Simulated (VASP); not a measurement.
# InGa3P4 (I4/mmm) in VASP: a series of runs, part 2 of 2

VASP 6.6.1. Earlier steps stand in the parts before.

### Step 3. Relaxation of cell and atoms, PBE

This run uses another cell than the first one, of 18.32 Å³/atom.

Input file INCAR:

```
SYSTEM = InGa3P4
  ALGO = Normal
  EDIFF = 1E-6
  EDIFFG = -0.04
  ENCUT = 600
  GGA = PE
  IBRION = 2
  ISIF = 3
  ISMEAR = 0
  LASPH = .TRUE.
  LCHARG = .FALSE.
  LREAL = .FALSE.
  LWAVE = .FALSE.
  NELM = 60
  NSW = 90
  PREC = Accurate
  SIGMA = 0.1
```

Input file KPOINTS:

```
k-points
0
G
  6 6 6
  0 0 0
```

Input file POSCAR:

```
InGa3P4
1.0
   -2.6215807217      2.6215807217      5.3302977023
    2.6215807217     -2.6215807217      5.3302977023
    2.6215807217      2.6215807217     -5.3302977023
In Ga P
1 3 4
Direct
    0.0000000000      0.0000000000      0.0000000000
    0.7500000000      0.2500000000      0.5000000000
    0.2500000000      0.7500000000      0.5000000000
    0.5000000000      0.5000000000      0.0000000000
    0.5000000000      0.0000000000      0.5000000000
    0.0000000000      0.5000000000      0.5000000000
    0.2679101671      0.2679101671      0.0000000000
    0.7320898329      0.7320898329      0.0000000000
```

Potentials or basis: VASP PAW PBE potentials, release 64 (In_d, Ga_d, P).

Command:

```
cat potpaw_PBE.64/In_d/POTCAR potpaw_PBE.64/Ga_d/POTCAR potpaw_PBE.64/P/POTCAR > POTCAR
mpirun -np 1 vasp_std > vasp.out
```

OUTCAR:

```text
SYSTEM = InGa3P4
   EDIFF = 1E-6
   EDIFFG = -0.04
   ENCUT = 600
   GGA = PE
   IBRION = 2
   ISIF = 3
   ISMEAR = 0
   LASPH = .TRUE.
   LREAL = .FALSE.
   NELM = 60
   NSW = 90
   PREC = Accurate

 ion  position               nearest neighbor table
   1  0.000  0.000  0.000-   5 2.62   6 2.62   6 2.62   5 2.62   7 2.86   8 2.86
   2  0.750  0.250  0.500-   7 2.63   8 2.63   7 2.63   8 2.63   6 2.67   5 2.67
   3  0.250  0.750  0.500-   7 2.63   8 2.63   7 2.63   8 2.63   6 2.67   5 2.67
   4  0.500  0.500  0.000-   7 2.47   8 2.47   5 2.62   6 2.62   5 2.62   6 2.62
   5  0.500  0.000  0.500-   1 2.62   4 2.62   4 2.62   1 2.62   3 2.67   2 2.67
   6  0.000  0.500  0.500-   1 2.62   4 2.62   1 2.62   4 2.62   3 2.67   2 2.67
   7  0.268  0.268  0.000-   4 2.47   3 2.63   2 2.63   3 2.63   2 2.63   1 2.86
   8  0.732  0.732  0.000-   4 2.47   2 2.63   3 2.63   2 2.63   3 2.63   1 2.86

  LATTYP: Found a body centered tetragonal cell.
 ALAT       =     5.2431614434
 C/A-ratio  =     2.0332380606

  Lattice vectors:

 A1 = (  -2.6215807217,   2.6215807217,   5.3302977023)
 A2 = (   2.6215807217,  -2.6215807217,   5.3302977023)
 A3 = (   2.6215807217,   2.6215807217,  -5.3302977023)

Analysis of symmetry for initial positions (statically):
=====================================================================
 Subroutine PRICEL returns:
 Original cell was already a primitive cell.
[... 191 lines left out ...]
  -------------------------------------------------------------------------------------
  Total        0.7005124      0.7005124     -1.0752624      0.0000000     -0.0000000      0.0000000
  in kB        7.6592892      7.6592892    -11.7567450      0.0000000     -0.0000000      0.0000000
  external PRESSURE =       1.1872778 kB  Pullay stress =       0.0000000 kB
[... 197 lines left out ...]
--------------------------------------- Ionic step        6  -------------------------------------------

 number of electron      71.9999997 magnetization

 Free energy of the ion-electron system (eV)
  ---------------------------------------------------
  ext. energy  EPLUGINS =         0.00000000
  ---------------------------------------------------
  free energy    TOTEN  =       -32.65698333 eV

  energy without entropy =      -32.63364007  energy(sigma->0) =      -32.64531170

 E-fermi :   6.4886     XC(G=0): -10.7735

 val. band max:        6.4737639483   @ k =  -0.3333   0.3333   0.1667
 cond. band min:       6.5140530775   @ k =  -0.1667  -0.3333   0.1667
 fundamental gap:      0.0402891292
 Fermi energy:         6.4886440073

 k-point     1 :       0.0000    0.0000    0.0000
  band No.  band energies     occupation
      1      -8.2735      2.00000
      2      -8.2274      2.00000
      3      -8.1995      2.00000
      4      -8.1032      2.00000
      5      -8.0913      2.00000
      6      -8.0912      2.00000
[... 1093 lines left out ...]
     42      11.3722      0.00000
     43      11.5435      0.00000

 [... further k-points ...]

------------------------ aborting loop because EDIFF is reached ----------------------------------------

  FORCE on cell =-STRESS in cart. coord.  units (eV):
  Direction    XX          YY          ZZ          XY          YZ          ZX
  --------------------------------------------------------------------------------------
  -------------------------------------------------------------------------------------
  Total       -0.0531032     -0.0531032     -0.1224335      0.0000000      0.0000000      0.0000000
  in kB       -0.5810218     -0.5810218     -1.3395915      0.0000000      0.0000000      0.0000000
  external PRESSURE =      -0.8338784 kB  Pullay stress =       0.0000000 kB
[... 23 lines left out ...]
  FREE ENERGIE OF THE ION-ELECTRON SYSTEM (eV)
  ---------------------------------------------------
  free  energy   TOTEN  =       -32.6569833268 eV

  energy  without entropy=      -32.6336400736  energy(sigma->0) =      -32.64531170

 reached required accuracy - stopping structural energy minimisation
```

OSZICAR:

```text
N       E                     dE             d eps       ncg     rms          rms(c)
DAV:   1     0.700744278174E+03    0.70074E+03   -0.35676E+04  2703   0.270E+03
DAV:   2     0.867595943317E+02   -0.61398E+03   -0.60085E+03  2692   0.664E+02
DAV:   3    -0.256359345972E+02   -0.11240E+03   -0.10898E+03  3003   0.213E+02
DAV:   4    -0.331821641251E+02   -0.75462E+01   -0.73992E+01  3330   0.517E+01
[... 55 lines left out ...]
DAV:   4    -0.326570275810E+02    0.19590E-03   -0.22972E-03  2809   0.485E-01    0.660E-02
DAV:   5    -0.326569880298E+02    0.39551E-04   -0.35641E-04  3466   0.353E-01    0.297E-02
DAV:   6    -0.326569803777E+02    0.76520E-05   -0.72138E-05  3330   0.212E-01    0.107E-02
DAV:   7    -0.326569830324E+02   -0.26547E-05   -0.33806E-05  3159   0.495E-02    0.775E-03
DAV:   8    -0.326569833268E+02   -0.29434E-06   -0.30273E-06  1953   0.345E-02
   6 F= -.32656983E+02 E0= -.32645312E+02  d E =-.207981E-02
```

CONTCAR:

```text
InGa3P4
   1.00000000000000
    -2.6372989057892813    2.6372989057892813    5.2633212546851746
     2.6372989057892813   -2.6372989057892813    5.2633212546851746
     2.6372989057892813    2.6372989057892813   -5.2633212546851746
  In              Ga              P
     1     3     4
Direct
     1.0000000000000000    1.0000000000000000    0.0000000000000000
     0.7500000000000000    0.2500000000000000    0.5000000000000000
     0.2500000000000000    0.7500000000000000    0.5000000000000000
     0.5000000000000000    0.5000000000000000    0.0000000000000000
     0.5000000000000000    1.0000000000000000    0.5000000000000000
     1.0000000000000000    0.5000000000000000    0.5000000000000000
     0.2609969330874411    0.2609969330874411    0.0000000000000000
     0.7390030669125590    0.7390030669125590    1.0000000000000000

  0.00000000E+00  0.00000000E+00  0.00000000E+00
  0.00000000E+00  0.00000000E+00  0.00000000E+00
  0.00000000E+00  0.00000000E+00  0.00000000E+00
  0.00000000E+00  0.00000000E+00  0.00000000E+00
  0.00000000E+00  0.00000000E+00  0.00000000E+00
  0.00000000E+00  0.00000000E+00  0.00000000E+00
  0.00000000E+00  0.00000000E+00  0.00000000E+00
  0.00000000E+00  0.00000000E+00  0.00000000E+00
```

Wall time 12 min (1 thread of AMD EPYC 9R45 (Zen 5), shared host); peak memory 0.5 GiB.

Results:

* Free energy: -32.6570 eV
* Relaxed volume: 18.30 Å³/atom
* Relaxed cell: a = 6.451 Å, b = 6.451 Å, c = 6.451 Å, α = 131.74°, β = 131.74°, γ = 70.64°
* Space group after relaxing (to 0.1 Å): I4/mmm (No. 139)
* Energy gained by relaxing: 4.4 meV/atom
* Ionic steps: 6
* Pressure after relaxing: -0.1 GPa
* Largest force after relaxing: 0.018 eV/Å
* Band gap on the k mesh: zero (bands 36 and 37 overlap by 1.94 eV)

Forces on the atoms (eV/Å):
```
In   0.000  0.000  0.000
Ga   0.000  0.000  0.000
Ga   0.000  0.000  0.000
Ga   0.000  0.000  0.000
P    0.000  0.000  0.000
P    0.000  0.000  0.000
P    0.000  0.000  0.018
P    0.000  0.000 -0.018
```

The path:
```csv
step,energy change (eV),largest force (eV/Å),pressure (GPa),volume (Å³)
1,0.0000,0.3132,0.12,146.53
2,-0.0177,0.2694,-0.15,146.82
3,-0.0261,0.1966,-0.40,147.16
4,-0.0327,0.0978,0.15,146.08
5,-0.0332,0.0576,0.39,145.66
6,-0.0353,0.0177,-0.08,146.43
```

Final structure:
```cif
data_structure
_symmetry_space_group_name_H-M 'P 1'
_symmetry_Int_Tables_number 1
_cell_length_a 6.4508
_cell_length_b 6.4508
_cell_length_c 6.4508
_cell_angle_alpha 131.737
_cell_angle_beta 131.737
_cell_angle_gamma 70.644
_cell_volume 146.43
loop_
_atom_site_label
_atom_site_type_symbol
_atom_site_fract_x
_atom_site_fract_y
_atom_site_fract_z
_atom_site_occupancy
In1 In 0.00000 0.00000 0.00000 1
Ga1 Ga 0.75000 0.25000 0.50000 1
Ga2 Ga 0.25000 0.75000 0.50000 1
Ga3 Ga 0.50000 0.50000 0.00000 1
P1 P 0.50000 0.00000 0.50000 1
P2 P 0.00000 0.50000 0.50000 1
P3 P 0.26100 0.26100 0.00000 1
P4 P 0.73900 0.73900 0.00000 1
```

Caveat: spin-orbit coupling is left out, which moves the levels of the heavy elements.

### Step 4. Single point, PBE

This run uses another cell than the first one, of 18.27 Å³/atom.

Input file INCAR:

```
PREC = Accurate ; ENCUT = 520
EDIFF = 1E-6 ; ISMEAR = 0
SIGMA = 0.1 ; LREAL = False
LASPH = True ; NELM = 100
ALGO = Normal ; ISIF = 2
LWAVE = False ; LCHARG = False
GGA = PE ; NBANDS = 46
```

Input file KPOINTS:

```
Automatic mesh
0
Gamma
  10 10 10
```

Input file POSCAR:

```
InGa3P4
1.0
   -2.6376864182      2.6376864182      5.2527209390
    2.6376864182     -2.6376864182      5.2527209390
    2.6376864182      2.6376864182     -5.2527209390
In Ga P
1 3 4
Direct
    0.0000000000      0.0000000000      0.0000000000
    0.7500000000      0.2500000000      0.5000000000
    0.2500000000      0.7500000000      0.5000000000
    0.5000000000      0.5000000000      0.0000000000
    0.5000000000      0.0000000000      0.5000000000
    0.0000000000      0.5000000000      0.5000000000
    0.2618685415      0.2618685415      0.0000000000
    0.7381314585      0.7381314585      0.0000000000
```

Command:

```
cat potpaw_PBE.64/In_d/POTCAR potpaw_PBE.64/Ga_d/POTCAR potpaw_PBE.64/P/POTCAR > POTCAR
mpirun -np 1 vasp_std > vasp.out
```

Wall time 9.6 min (1 thread of Intel Xeon Platinum 8559C (Emerald Rapids), shared host); peak memory 0.72 GiB.

Results (log left out):

| Item | Value |
| --- | --- |
| Free energy | -32.6484 eV |
| Pressure | 0.1 GPa |
| Band gap on the k mesh | zero (bands 36 and 37 overlap by 1.87 eV) |

Levels at points of the mesh, in eV from the Fermi level:
| k point | band 34 | band 35 | band 36 | band 37 | band 38 | band 39 |
| --- | --- | --- | --- | --- | --- | --- |
| (0.00, 0.00, 0.00) | -2.57 | -0.19 | -0.06 | -0.06 | 1.10 | 2.30 |
| (0.50, 0.00, 0.00) | -1.96 | -0.60 | -0.54 | 1.57 | 1.64 | 1.92 |
| (0.50, 0.50, 0.00) | 0.14 | 0.19 | 0.24 | 1.86 | 2.27 | 2.87 |
| (0.50, 0.50, 0.50) | -2.44 | -1.58 | -1.58 | -1.48 | -1.48 | 0.63 |

Caveat: spin-orbit coupling is left out, which moves the levels of the heavy elements.

### Step 5. Single point, PBE

This run uses another cell than the first one, of 18.27 Å³/atom.

Edit INCAR of step 4 so:

```diff
@@ -4,3 +4,3 @@
 LASPH = True ; NELM = 100
-ALGO = Normal ; ISIF = 2
+ALGO = Fast ; ISIF = 2
 LWAVE = False ; LCHARG = False
```

KPOINTS is that of step 4.

POSCAR is that of step 4.

Command:

```
cat potpaw_PBE.64/In_d/POTCAR potpaw_PBE.64/Ga_d/POTCAR potpaw_PBE.64/P/POTCAR > POTCAR
mpirun -np 1 vasp_std > vasp.out
```

It took 32 min on 1 thread of Oxide Virtual Turin-like, shared host; peak memory 0.69 GiB.

It converged, with:

* Free energy: -32.6484 eV
* Pressure: 0.0 GPa
* Band gap on the k mesh: zero (bands 36 and 37 overlap by 1.87 eV)

Levels at points of the mesh, in eV from the Fermi level:
```tsv
k point	band 33	band 34	band 35	band 36	band 37	band 38	band 39	band 40
(0.00, 0.00, 0.00)	-2.57	-2.57	-0.19	-0.06	-0.06	1.10	2.30	2.77
(0.50, 0.00, 0.00)	-2.23	-1.96	-0.60	-0.54	1.57	1.64	1.92	2.63
(0.50, 0.50, 0.00)	0.12	0.14	0.19	0.24	1.86	2.27	2.87	2.95
(0.50, 0.50, 0.50)	-2.50	-2.44	-1.58	-1.58	-1.48	-1.48	0.63	0.90
```

Caveat: spin-orbit coupling is left out, which moves the levels of the heavy elements.

### Step 6. The runs side by side

```tsv
task	cell	k mesh	cutoff (eV)	gap on the mesh (eV)	pressure (GPa)	relaxed volume (Å³/atom)	largest force (eV/Å)
relaxation of cell and atoms	relaxed from a = 6.667 Å, angles 131.8, 131.8, 70.5°, 8 atoms, atomic positions A	4 × 4 × 4	600	none	-0.1	18.34	0.04
relaxation of cell and atoms	relaxed from a = 6.493 Å, angles 132.4, 132.4, 69.6°, 8 atoms, atomic positions B	6 × 6 × 6	600	none	-0.1	18.30	0.02
single point	a = 6.443 Å, angles 131.7, 131.7, 70.8°, 8 atoms, atomic positions C	10 × 10 × 10	520	none	0.0	-	-
```

Alike in all rows: level PBE; potentials or basis VASP PAW PBE potentials, release 64 (In_d, Ga_d, P); no spin polarisation; smearing gaussian 0.1 eV.

Caveats: spin-orbit coupling is left out, which moves the levels of the heavy elements.

Absolute energies hang on the potentials; compare differences alone.

The gap in the log of VASP goes by the Fermi energy; the results here count the filled bands.